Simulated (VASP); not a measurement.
Sn: single point with PBE

The system is Sn.

```xyz
2
Lattice="0.0000 3.3931 3.3931 3.3931 0.0000 3.3931 3.3931 3.3931 0.0000" Properties=species:S:1:pos:R:3 pbc="T T T"
Sn    0.0000    0.0000    0.0000
Sn    1.6966    1.6966    1.6966
```

This cell differs from its parent crystal: volume scaled by 1.06.

| Item | Value |
| --- | --- |
| Program | VASP 6.6.1 |
| Task | single point |
| Functional | PBE |
| Potentials or basis | VASP PAW PBE potentials, release 64 (Sn_d) |
| Cutoff | 520 eV |
| k mesh | 9 × 9 × 9 |
| Occupations | fermi-dirac, width 0.05 eV |
| Spin | no spin polarisation |

* Pressure: -1.8 GPa
* Band gap on the k mesh: zero (band 14 reaches 4.41 eV, above the bottom of band 15 at 4.10 eV)

Levels at points of the mesh, in eV from the Fermi level:
```
           k point  band 10  band 11  band 12  band 13  band 14  band 15  band 16  band 17  band 18  band 19
(0.00, 0.00, 0.00)   -21.13    -9.70    -1.45     0.17     0.17     0.17     2.21     2.21     2.21     4.99
```

Run time: 26 s on 1 thread of Intel(R) Xeon(R) 6975P-C (Granite Rapids) (shared host), peak memory 0.22 GiB.

Caveat: spin-orbit coupling is left out, which moves the levels of the heavy elements.
